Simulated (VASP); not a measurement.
# V (Im-3m) in VASP: single point with PBE

Aim: the single point of V with PBE.

Program: VASP 6.6.1. These are calculated values, not measurements. Logs are shortened: lines on timing, memory, paths and dates and some standing lists are left out, and cuts for length are marked.

## Step 1: The cell of the first run

Symmetry: Im-3m, No. 229, cubic system. The conventional cell has a = 2.997 Å, b = 2.997 Å, c = 2.997 Å, α = 90.00°, β = 90.00°, γ = 90.00°. V (site symmetry m-3m) has 14 V at 2.60 to 3.00 Å within 3.4 Å.

## Step 2: Single point, PBE, collinear spin

Contents of POSCAR:

```
V
1.0
   -1.4983961038      1.4983961038      1.4983961038
    1.4983961038     -1.4983961038      1.4983961038
    1.4983961038      1.4983961038     -1.4983961038
V
1
Direct
    0.0000000000      0.0000000000      0.0000000000
```

Contents of INCAR.step1:

```
PREC = Accurate
ENCUT = 520
EDIFF = 1E-6
ISMEAR = 0
SIGMA = 0.05
LREAL = F
LASPH = T
NELM = 150
ALGO = Fast
ISIF = 2
LWAVE = F
LCHARG = T
ISPIN = 2
MAGMOM = 0.05
LMAXMIX = 4
GGA = PE
NBANDS = 16
```

Contents of KPOINTS.step1:

```
Automatic mesh
0
Gamma
  20 20 20
```

Contents of INCAR.step2:

```
PREC = Accurate
ENCUT = 520
EDIFF = 1E-6
ISMEAR = -5
SIGMA = 0.05
LREAL = F
LASPH = T
NELM = 150
ALGO = Fast
ISIF = 2
LWAVE = F
LCHARG = F
ISPIN = 2
MAGMOM = 0.05
LORBIT = 11
LMAXMIX = 4
GGA = PE
NEDOS = 2001
ICHARG = 11
```

Contents of KPOINTS.step2:

```
Automatic mesh
0
Gamma
  30 30 30
```

Potentials or basis: VASP PAW PBE potentials, release 64 (V_sv).

On the command line:

```sh
$ cat potpaw_PBE.64/V_sv/POTCAR > POTCAR
$ cp INCAR.step1 INCAR
$ cp KPOINTS.step1 KPOINTS
$ mpirun -np 1 vasp_std > vasp.out
$ cp INCAR.step2 INCAR
$ cp KPOINTS.step2 KPOINTS
$ mpirun -np 1 vasp_std > vasp.out
```

OUTCAR:

```text
PREC = Accurate
   ENCUT = 520
   EDIFF = 1E-6
   ISMEAR = -5
   LREAL = F
   LASPH = T
   NELM = 150
   ISIF = 2
   ISPIN = 2
   LORBIT = 11
   GGA = PE
   ICHARG = 11

 ion  position               nearest neighbor table
   1  0.000  0.000  0.000-

  LATTYP: Found a body centered cubic cell.
 ALAT       =     2.9967922076

  Lattice vectors:

 A1 = (  -1.4983961038,   1.4983961038,   1.4983961038)
 A2 = (   1.4983961038,  -1.4983961038,   1.4983961038)
 A3 = (   1.4983961038,   1.4983961038,  -1.4983961038)

Analysis of symmetry for initial positions (statically):
=====================================================================
 Subroutine PRICEL returns:
 Original cell was already a primitive cell.

 Routine SETGRP: Setting up the symmetry group for a
 body centered cubic supercell.

 Subroutine GETGRP returns: Found 48 space group operations
 (whereof 48 operations were pure point group operations)
 out of a pool of 48 trial point group operations.

The static configuration has the point symmetry O_h .

Analysis of symmetry for dynamics (positions and initial velocities):
=====================================================================
 Subroutine PRICEL returns:
 Original cell was already a primitive cell.

 Routine SETGRP: Setting up the symmetry group for a
 body centered cubic supercell.

 Subroutine GETGRP returns: Found 48 space group operations
 (whereof 48 operations were pure point group operations)
 out of a pool of 48 trial point group operations.

The dynamic configuration has the point symmetry O_h .

Analysis of structural, dynamic, and magnetic symmetry:
=====================================================================
 Subroutine PRICEL returns:
 Original cell was already a primitive cell.

 Routine SETGRP: Setting up the symmetry group for a
 body centered cubic supercell.

 Subroutine GETGRP returns: Found 48 space group operations
 (whereof 48 operations were pure point group operations)
 out of a pool of 48 trial point group operations.

The overall configuration has the point symmetry O_h .

 Subroutine INISYM returns: Found 48 space group operations
 (whereof 48 operations are pure point group operations),
 and found     1 'primitive' translations

----------------------------------------------------------------------------------------

                                     Primitive cell

  volume of cell :      13.4567

  direct lattice vectors                    reciprocal lattice vectors
    -1.498396104  1.498396104  1.498396104     0.000000000  0.333690136  0.333690136
     1.498396104 -1.498396104  1.498396104     0.333690136  0.000000000  0.333690136
     1.498396104  1.498396104 -1.498396104     0.333690136  0.333690136  0.000000000

  length of vectors
     2.595298182  2.595298182  2.595298182     0.471909116  0.471909116  0.471909116

  position of ions in fractional coordinates (direct lattice)
     0.000000000  0.000000000  0.000000000

  ion indices of the primitive-cell ions
   primitive index   ion index
                 1           1

----------------------------------------------------------------------------------------

 KPOINTS: Automatic mesh

Automatic generation of k-mesh.
 Grid dimensions read from file:
 generate k-points for:   30   30   30

 Generating k-lattice:

  Cartesian coordinates                     Fractional coordinates (reciprocal lattice)
     0.000000000  0.011123005  0.011123005     0.033333333  0.000000000  0.000000000
     0.011123005  0.000000000  0.011123005     0.000000000  0.033333333  0.000000000
     0.011123005  0.011123005  0.000000000     0.000000000  0.000000000  0.033333333

  Length of vectors
     0.015730304  0.015730304  0.015730304

  Shift w.r.t. Gamma in fractional coordinates (k-lattice)
     0.000000000  0.000000000  0.000000000

 TETIRR: Found  32549 inequivalent tetrahedra from   162000

 Subroutine IBZKPT returns following result:
 ===========================================

 Found    752 irreducible k-points:

 Following reciprocal coordinates:
            Coordinates               Weight
  0.000000  0.000000  0.000000      1.000000
  0.033333  0.000000  0.000000     12.000000
  0.066667  0.000000  0.000000     12.000000
  0.100000  0.000000  0.000000     12.000000
  0.133333  0.000000  0.000000     12.000000
  0.166667  0.000000  0.000000     12.000000
[... 16 lines left out ...]
  0.233333  0.033333  0.000000     48.000000
  0.266667  0.033333 -0.000000     48.000000
 [... further k-points ...]
   k-points           NKPTS =    752   k-points in BZ     NKDIM =    752   number of bands    NBANDS=     10
   number of dos      NEDOS =   2001   number of ions     NIONS =      1
   total plane-waves  NPLWV =   8000
   dimension x,y,z NGX =    20 NGY =   20 NGZ =   20
   dimension x,y,z NGXF=    40 NGYF=   40 NGZF=   40
   ions per type =               1
   NGX,Y,Z   is equivalent  to a cutoff of  12.81, 12.81, 12.81 a.u.
   NGXF,Y,Z  is equivalent  to a cutoff of  25.62, 25.62, 25.62 a.u.
 SYSTEM =  unknown system
   PREC   = accura    normal or accurate (medium, high low for compatibility)
   ISTART =      0    job   : 0-new  1-cont  2-samecut
   ICHARG =     11    charge: 1-file 2-atom 10-const
   ISPIN  =      2    spin polarized calculation?
   LNONCOLLINEAR =      F non collinear calculations
   LSORBIT =      F    spin-orbit coupling
   LASPH  =      T    aspherical Exc in radial PAW
   ENCUT  =  520.0 eV  38.22 Ry    6.18 a.u.   4.83  4.83  4.83*2*pi/ulx,y,z
   NELM   =    150;   NELMIN=  2; NELMDL=  0     # of ELM steps
   EDIFF  = 0.1E-05   stopping-criterion for ELM
   LREAL  =      F    real-space projection
   EDIFFG = 0.1E-04   stopping-criterion for IOM
   NSW    =      0    number of steps for IOM
   IBRION =     -1    ionic relax: 0-MD 1-quasi-New 2-CG
   NFREE  =      0    steps in history (QN), initial steepest desc. (CG)
   ISIF   =      2    stress and relaxation
   ISYM   =      2    0-nonsym 1-usesym 2-fastsym
   POTIM  = 0.5000    time-step for ionic-motion
   TEBEG  =    0.0;   TEEND  =   0.0 temperature during run
   PSTRESS=    0.0 pullay stress
   NELECT =      13.0000    total number of electrons
   NUPDOWN=      -1.0000    fix difference up-down
   EMIN   =  10.00;   EMAX   =-10.00  energy-range for DOS
   EFERMI =   0.00;   METHOD = LEGACY
   ISMEAR =    -5;   SIGMA  =   0.05  broadening in eV -4-tet -1-fermi 0-gaus
   EFERMI_NEDOS =   21; number of points for ismear=-14 and -15
   IALGO  =     68    algorithm
   IMIX   =      4    mixing-type and parameters
     AMIX     =   0.40;   BMIX     =  1.00
     AMIX_MAG =   1.60;   BMIX_MAG =  1.00
  volume/ion in A,a.u.               =      13.46        90.81
  Fermi-wavevector in a.u.,A,eV,Ry     =   1.618363  3.058263 35.635009  2.619099
  Thomas-Fermi vector in A             =   2.712638
   LORBIT       =     11    0 simple, 1 ext, 2 COOP (PROOUT), +10 PAW based schemes
   GGA     = PE    functional components
   LHFCALC =     F    Hartree Fock is set to
   AEXX    =    0.0000 exact exchange contribution
   IVDW    =     0    specifies the selected vdW correction
   LEPSILON=     F    determine dielectric tensor
   LRPA    =     F    only Hartree local field effects (RPA)
 spin polarized calculation
 RMM-DIIS sequential band-by-band and
 Fermi weights with tetrahedron method with Bloechl corrections
  energy-cutoff  :      520.00
  volume of cell :       13.46
 maximum number of plane-waves:       374

 number of electron      12.9999990 magnetization       0.0001477

 Free energy of the ion-electron system (eV)
  ---------------------------------------------------
  ext. energy  EPLUGINS =         0.00000000
  ---------------------------------------------------
  free energy    TOTEN  =        -8.99169509 eV

  energy without entropy =       -8.99169509  energy(sigma->0) =       -8.99169509

 E-fermi :   9.7107     XC(G=0): -12.9104

 val. band max:        9.7178466242   @ k =  -0.3667   0.4333   0.0667
 cond. band min:       9.7139417291   @ k =  -0.2667   0.2667   0.1333
 fundamental gap:     -0.0039048951
 Fermi energy:         9.7106992055

 spin component 1

 k-point     1 :       0.0000    0.0000    0.0000
  band No.  band energies     occupation
      1     -54.0048      1.00000
      2     -27.3038      1.00000
      3     -27.3038      1.00000
      4     -27.3038      1.00000
      5       3.1302      1.00000
      6      10.1277      0.00000
      7      10.1277      0.00000
      8      10.1277      0.00000
      9      12.1392      0.00000
     10      12.1392      0.00000
[... 287 lines left out ...]
 k-point    24 :       0.2667    0.0333   -0.0000
  band No.  band energies     occupation
      1     -53.8848      1.00000
      2     -27.8591      1.00000
      3     -27.4758      1.00000
      4     -27.3117      1.00000
      5       5.7300      1.00000
      6       9.1477      1.00000
      7       9.6384      1.01279
      8      11.8449      0.00000
      9      12.1698      0.00000
     10      12.3137      0.00000

 [... further k-points ...]

 spin component 2

 k-point     1 :       0.0000    0.0000    0.0000
  band No.  band energies     occupation
      1     -54.0047      1.00000
      2     -27.3036      1.00000
      3     -27.3036      1.00000
      4     -27.3036      1.00000
      5       3.1303      1.00000
      6      10.1278      0.00000
      7      10.1278      0.00000
      8      10.1278      0.00000
      9      12.1392      0.00000
     10      12.1392      0.00000
[... 287 lines left out ...]
 k-point    24 :       0.2667    0.0333   -0.0000
  band No.  band energies     occupation
      1     -53.8846      1.00000
      2     -27.8590      1.00000
      3     -27.4757      1.00000
      4     -27.3116      1.00000
      5       5.7301      1.00000
      6       9.1478      1.00000
      7       9.6386      1.01287
      8      11.8450      0.00000
      9      12.1700      0.00000
     10      12.3138      0.00000

 [... further k-points ...]

------------------------ aborting loop because EDIFF is reached ----------------------------------------

  FORCE on cell =-STRESS in cart. coord.  units (eV):
  Direction    XX          YY          ZZ          XY          YZ          ZX
  --------------------------------------------------------------------------------------
  -------------------------------------------------------------------------------------
  Total        0.0327271      0.0327271      0.0327271     -0.0000000     -0.0000000     -0.0000000
  in kB        3.8965287      3.8965287      3.8965287     -0.0000000     -0.0000000     -0.0000000
  external PRESSURE =       3.8965287 kB  Pullay stress =       0.0000000 kB

 VOLUME and BASIS-vectors are now :
 -----------------------------------------------------------------------------
  energy-cutoff  :      520.00
  volume of cell :       13.46
      direct lattice vectors                 reciprocal lattice vectors
    -1.498396104  1.498396104  1.498396104     0.000000000  0.333690136  0.333690136
     1.498396104 -1.498396104  1.498396104     0.333690136  0.000000000  0.333690136
     1.498396104  1.498396104 -1.498396104     0.333690136  0.333690136  0.000000000

 POSITION                                       TOTAL-FORCE (eV/Angst)
 -----------------------------------------------------------------------------------
      0.00000      0.00000      0.00000         0.000000     -0.000000     -0.000000
 -----------------------------------------------------------------------------------
    total drift:                               -0.000000      0.000000      0.000000

  FREE ENERGIE OF THE ION-ELECTRON SYSTEM (eV)
  ---------------------------------------------------
  free  energy   TOTEN  =        -8.9916950875 eV

  energy  without entropy=       -8.9916950875  energy(sigma->0) =       -8.99169509

 total charge

# of ion       s       p       d       tot
------------------------------------------
    1        2.342   6.222   3.089  11.653

 magnetization (x)

# of ion       s       p       d       tot
------------------------------------------
    1        0.000   0.000   0.000   0.000
```

Wall time 88 s (1 thread of Intel Xeon 6975P-C (Granite Rapids), shared host); peak memory 0.37 GiB.

Results:

| Item | Value |
| --- | --- |
| Net moment | 0.00 μB per cell |
| Valence electrons inside the program's atomic spheres | V 11.65 |
